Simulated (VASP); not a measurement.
# Na (Fd-3m) in VASP: further runs, part 2 of 2

VASP 6.6.1.

## 6. Single point, PBE (57.59 Å³/atom)

This run uses another cell than the first one, of 57.59 Å³/atom.

Contents of INCAR:

```
SYSTEM = Na
  ALGO = Normal
  EDIFF = 1E-7
  ENCUT = 520
  GGA = PE
  ISIF = 2
  ISMEAR = -1
  LASPH = .TRUE.
  LCHARG = .FALSE.
  LREAL = .FALSE.
  LWAVE = .FALSE.
  NBANDS = 14
  NELM = 80
  PREC = Accurate
  SIGMA = 0.03
```

Contents of KPOINTS:

```
k-points
0
G
  10 10 10
  0 0 0
```

Contents of POSCAR:

```
Na
1.0
    0.0000000000      3.8616559423      3.8616559423
    3.8616559423      0.0000000000      3.8616559423
    3.8616559423      3.8616559423      0.0000000000
Na
2
Direct
    0.0000000000      0.0000000000      0.0000000000
    0.2500000000      0.2500000000      0.2500000000
```

Potentials or basis: VASP PAW PBE potentials, release 64 (Na_pv).

On the command line:

```
cat potpaw_PBE.64/Na_pv/POTCAR > POTCAR
mpirun -np 1 vasp_std > vasp.out
```

OUTCAR:

```text
SYSTEM = Na
   EDIFF = 1E-7
   ENCUT = 520
   GGA = PE
   ISIF = 2
   ISMEAR = -1
   LASPH = .TRUE.
   LREAL = .FALSE.
   NELM = 80
   PREC = Accurate

 ion  position               nearest neighbor table
   1  0.000  0.000  0.000-
   2  0.250  0.250  0.250-

  LATTYP: Found a face centered cubic cell.
 ALAT       =     7.7233118846

  Lattice vectors:

 A1 = (   0.0000000000,   3.8616559423,   3.8616559423)
 A2 = (   3.8616559423,   0.0000000000,   3.8616559423)
 A3 = (   3.8616559423,   3.8616559423,   0.0000000000)

Analysis of symmetry for initial positions (statically):
=====================================================================
 Subroutine PRICEL returns:
 Original cell was already a primitive cell.

 Routine SETGRP: Setting up the symmetry group for a
 face centered cubic supercell.

 Subroutine GETGRP returns: Found 48 space group operations
 (whereof 24 operations were pure point group operations)
 out of a pool of 48 trial point group operations.

The static configuration has the point symmetry T_d .
 The point group associated with its full space group is O_h .

Analysis of symmetry for dynamics (positions and initial velocities):
=====================================================================
 Subroutine PRICEL returns:
 Original cell was already a primitive cell.

 Routine SETGRP: Setting up the symmetry group for a
 face centered cubic supercell.

 Subroutine GETGRP returns: Found 48 space group operations
 (whereof 24 operations were pure point group operations)
 out of a pool of 48 trial point group operations.

The dynamic configuration has the point symmetry T_d .
 The point group associated with its full space group is O_h .

 Subroutine INISYM returns: Found 48 space group operations
 (whereof 24 operations are pure point group operations),
 and found     1 'primitive' translations

----------------------------------------------------------------------------------------

                                     Primitive cell

  volume of cell :     115.1730

  direct lattice vectors                    reciprocal lattice vectors
     0.000000000  3.861655942  3.861655942    -0.129478133  0.129478133  0.129478133
     3.861655942  0.000000000  3.861655942     0.129478133 -0.129478133  0.129478133
     3.861655942  3.861655942  0.000000000     0.129478133  0.129478133 -0.129478133

  length of vectors
     5.461206207  5.461206207  5.461206207     0.224262704  0.224262704  0.224262704

  position of ions in fractional coordinates (direct lattice)
     0.000000000  0.000000000  0.000000000
     0.250000000  0.250000000  0.250000000

  ion indices of the primitive-cell ions
   primitive index   ion index
                 1           1
                 2           2

----------------------------------------------------------------------------------------

 KPOINTS: k-points

Automatic generation of k-mesh.
 Grid dimensions read from file:
 generate k-points for:   10   10   10

 Generating k-lattice:

  Cartesian coordinates                     Fractional coordinates (reciprocal lattice)
    -0.012947813  0.012947813  0.012947813     0.100000000  0.000000000  0.000000000
     0.012947813 -0.012947813  0.012947813     0.000000000  0.100000000  0.000000000
     0.012947813  0.012947813 -0.012947813     0.000000000  0.000000000  0.100000000

  Length of vectors
     0.022426270  0.022426270  0.022426270

  Shift w.r.t. Gamma in fractional coordinates (k-lattice)
     0.000000000  0.000000000  0.000000000

 Subroutine IBZKPT returns following result:
 ===========================================

 Found     47 irreducible k-points:

 Following reciprocal coordinates:
            Coordinates               Weight
  0.000000  0.000000  0.000000      1.000000
  0.100000  0.000000  0.000000      8.000000
  0.200000  0.000000  0.000000      8.000000
  0.300000  0.000000  0.000000      8.000000
  0.400000  0.000000  0.000000      8.000000
  0.500000  0.000000  0.000000      4.000000
[... 16 lines left out ...]
  0.300000  0.300000  0.000000      6.000000
  0.400000  0.300000  0.000000     24.000000
 [... further k-points ...]
   k-points           NKPTS =     47   k-points in BZ     NKDIM =     47   number of bands    NBANDS=     14
   number of dos      NEDOS =    301   number of ions     NIONS =      2
   total plane-waves  NPLWV =  74088
   dimension x,y,z NGX =    42 NGY =   42 NGZ =   42
   dimension x,y,z NGXF=    84 NGYF=   84 NGZF=   84
   ions per type =               2
   NGX,Y,Z   is equivalent  to a cutoff of  12.79, 12.79, 12.79 a.u.
   NGXF,Y,Z  is equivalent  to a cutoff of  25.57, 25.57, 25.57 a.u.
 SYSTEM =  Na
   PREC   = accura    normal or accurate (medium, high low for compatibility)
   ISTART =      0    job   : 0-new  1-cont  2-samecut
   ICHARG =      2    charge: 1-file 2-atom 10-const
   ISPIN  =      1    spin polarized calculation?
   LNONCOLLINEAR =      F non collinear calculations
   LSORBIT =      F    spin-orbit coupling
   LASPH  =      T    aspherical Exc in radial PAW
   ENCUT  =  520.0 eV  38.22 Ry    6.18 a.u.  10.15 10.15 10.15*2*pi/ulx,y,z
   NELM   =     80;   NELMIN=  2; NELMDL= -5     # of ELM steps
   EDIFF  = 0.1E-06   stopping-criterion for ELM
   LREAL  =      F    real-space projection
   EDIFFG = 0.1E-05   stopping-criterion for IOM
   NSW    =      0    number of steps for IOM
   IBRION =     -1    ionic relax: 0-MD 1-quasi-New 2-CG
   NFREE  =      0    steps in history (QN), initial steepest desc. (CG)
   ISIF   =      2    stress and relaxation
   ISYM   =      2    0-nonsym 1-usesym 2-fastsym
   POTIM  = 0.5000    time-step for ionic-motion
   TEBEG  =    0.0;   TEEND  =   0.0 temperature during run
   PSTRESS=    0.0 pullay stress
   NELECT =      14.0000    total number of electrons
   NUPDOWN=      -1.0000    fix difference up-down
   EMIN   =  10.00;   EMAX   =-10.00  energy-range for DOS
   EFERMI =   0.00;   METHOD = LEGACY
   ISMEAR =    -1;   SIGMA  =   0.03  broadening in eV -4-tet -1-fermi 0-gaus
   EFERMI_NEDOS =   21; number of points for ismear=-14 and -15
   IALGO  =     38    algorithm
   IMIX   =      4    mixing-type and parameters
     AMIX     =   0.40;   BMIX     =  1.00
     AMIX_MAG =   1.60;   BMIX_MAG =  1.00
  volume/ion in A,a.u.               =      57.59       388.61
  Fermi-wavevector in a.u.,A,eV,Ry     =   0.810962  1.532496  8.948003  0.657660
  Thomas-Fermi vector in A             =   1.920234
   LORBIT       =      0    0 simple, 1 ext, 2 COOP (PROOUT), +10 PAW based schemes
   GGA     = PE    functional components
   LHFCALC =     F    Hartree Fock is set to
   AEXX    =    0.0000 exact exchange contribution
   IVDW    =     0    specifies the selected vdW correction
   LEPSILON=     F    determine dielectric tensor
   LRPA    =     F    only Hartree local field effects (RPA)
 non-spin polarized calculation
  energy-cutoff  :      520.00
  volume of cell :      115.17
 maximum number of plane-waves:      3138
 NGX is ok and might be reduce to    42
   NGX = 21   NGY = 21   NGZ = 21

 number of electron      14.0000014 magnetization

 Free energy of the ion-electron system (eV)
  ---------------------------------------------------
  ext. energy  EPLUGINS =         0.00000000
  ---------------------------------------------------
  free energy    TOTEN  =        -1.94697041 eV

  energy without entropy =       -1.94414535  energy(sigma->0) =       -1.94555788

 E-fermi :  -0.7294     XC(G=0):  -5.3650

 val. band max:       -0.7411772715   @ k =  -0.3000   0.4000   0.2000
 cond. band min:      -0.6862504323   @ k =   0.5000   0.5000   0.0000
 fundamental gap:      0.0549268392
 Fermi energy:        -0.7293996072

 k-point     1 :       0.0000    0.0000    0.0000
  band No.  band energies     occupation
      1     -26.1398      2.00000
      2     -26.1398      2.00000
      3     -26.1398      2.00000
      4     -26.1114      2.00000
      5     -26.1113      2.00000
      6     -26.1113      2.00000
      7      -3.1702      2.00000
      8       3.6952      0.00000
      9       3.6952      0.00000
     10       3.6952      0.00000
     11       4.0356      0.00000
     12       4.0356      0.00000
     13       4.0356      0.00000
     14       5.6049      0.00000
[... 375 lines left out ...]
 k-point    24 :       0.4000    0.3000    0.0000
  band No.  band energies     occupation
      1     -26.1446      2.00000
      2     -26.1444      2.00000
      3     -26.1324      2.00000
      4     -26.1193      2.00000
      5     -26.1069      2.00000
      6     -26.1067      2.00000
      7      -1.8900      2.00000
      8       0.8591      0.00000
      9       1.2954      0.00000
     10       1.8485      0.00000
     11       2.5260      0.00000
     12       3.1853      0.00000
     13       6.5438      0.00000
     14       6.9844      0.00000

 [... further k-points ...]
[... 5 lines left out ...]
  --------------------------------------------------------------------------------------
  -------------------------------------------------------------------------------------
  Total       -0.1078013     -0.1078013     -0.1078013      0.0000000     -0.0000000     -0.0000000
  in kB       -1.4996297     -1.4996297     -1.4996297      0.0000000     -0.0000000     -0.0000000
  external PRESSURE =      -1.4996297 kB  Pullay stress =       0.0000000 kB

 VOLUME and BASIS-vectors are now :
 -----------------------------------------------------------------------------
  energy-cutoff  :      520.00
  volume of cell :      115.17
      direct lattice vectors                 reciprocal lattice vectors
     0.000000000  3.861655942  3.861655942    -0.129478133  0.129478133  0.129478133
     3.861655942  0.000000000  3.861655942     0.129478133 -0.129478133  0.129478133
     3.861655942  3.861655942  0.000000000     0.129478133  0.129478133 -0.129478133

 POSITION                                       TOTAL-FORCE (eV/Angst)
 -----------------------------------------------------------------------------------
      0.00000      0.00000      0.00000         0.000000      0.000000      0.000000
      1.93083      1.93083      1.93083        -0.000000     -0.000000     -0.000000
 -----------------------------------------------------------------------------------
    total drift:                               -0.000000     -0.000000      0.000000

  FREE ENERGIE OF THE ION-ELECTRON SYSTEM (eV)
  ---------------------------------------------------
  free  energy   TOTEN  =        -1.9469704083 eV

  energy  without entropy=       -1.9441453544  energy(sigma->0) =       -1.94555788
```

OSZICAR:

```text
N       E                     dE             d eps       ncg     rms          rms(c)
DAV:   1     0.914402209597E+02    0.91440E+02   -0.72863E+03  1340   0.842E+02
DAV:   2     0.171437326093E+01   -0.89726E+02   -0.89158E+02  1340   0.248E+02
DAV:   3    -0.189057750213E+01   -0.36050E+01   -0.36012E+01  1670   0.606E+01
DAV:   4    -0.194726040452E+01   -0.56683E-01   -0.56681E-01  1436   0.795E+00
DAV:   5    -0.194870195972E+01   -0.14416E-02   -0.14415E-02  1760   0.133E+00    0.167E-01
DAV:   6    -0.194770990803E+01    0.99205E-03   -0.10387E-03  1612   0.335E-01    0.111E-01
DAV:   7    -0.194696941807E+01    0.74049E-03   -0.19368E-03  1724   0.338E-01    0.186E-02
DAV:   8    -0.194696962411E+01   -0.20605E-06   -0.19616E-04  1658   0.197E-01    0.645E-03
DAV:   9    -0.194696869160E+01    0.93251E-06   -0.79722E-06  1762   0.441E-02    0.258E-03
DAV:  10    -0.194697047077E+01   -0.17792E-05   -0.20243E-06  1484   0.855E-03    0.741E-04
DAV:  11    -0.194697040831E+01    0.62462E-07   -0.67538E-08  1138   0.367E-03
   1 F= -.19469704E+01 E0= -.19455579E+01  d E =-.282505E-02
```

stdout:

```text
POSCAR found type information on POSCAR Na
 POSCAR found :  1 types and       2 ions
 scaLAPACK will be used
 LDA part: xc-table for (Slater+PW92), standard interpolation
 POSCAR, INCAR and KPOINTS ok, starting setup
 FFT: planning ... GRIDC
 FFT: planning ... GRID_SOFT
 FFT: planning ... GRID
 WAVECAR not read
 entering main loop
```

Run time: 78 s. Hardware: 1 thread of Oxide Virtual Turin-like, shared host; peak memory 0.23 GiB.

What came out:

```
Free energy            : -1.9470 eV
Pressure               : -0.1 GPa
Band gap on the k mesh : zero (bands 7 and 8 overlap by 0.57 eV)
```

Levels at points of the mesh, in eV from the Fermi level:
```csv
k point,band 4,band 5,band 6,band 7,band 8,band 9,band 10,band 11
"(0.00, 0.00, 0.00)",-25.38,-25.38,-25.38,-2.44,4.42,4.42,4.42,4.76
"(0.50, 0.00, 0.00)",-25.38,-25.38,-25.38,-0.80,-0.25,3.71,3.71,4.51
"(0.50, 0.50, 0.00)",-25.40,-25.38,-25.38,0.04,0.04,2.33,2.33,2.96
```

## 7. Summary

```tsv
cell	gap on the mesh (eV)	pressure (GPa)
a = 5.320 Å, angles 60.0°, 2 atoms	none	0.1
a = 5.356 Å, angles 60.0°, 2 atoms	none	0.0
a = 5.392 Å, angles 60.0°, 2 atoms	none	-0.1
a = 5.461 Å, angles 60.0°, 2 atoms	none	-0.1
```

Alike in all rows: task single point; level PBE; potentials or basis VASP PAW PBE potentials, release 64 (Na_pv); no spin polarisation; k mesh 10 × 10 × 10; cutoff (eV) 520; smearing fermi-dirac 0.03 eV.

Total energies depend on the potentials used, so only differences within one code and one set of settings carry meaning.

The gap in the log of VASP goes by the Fermi energy; the results here count the filled bands.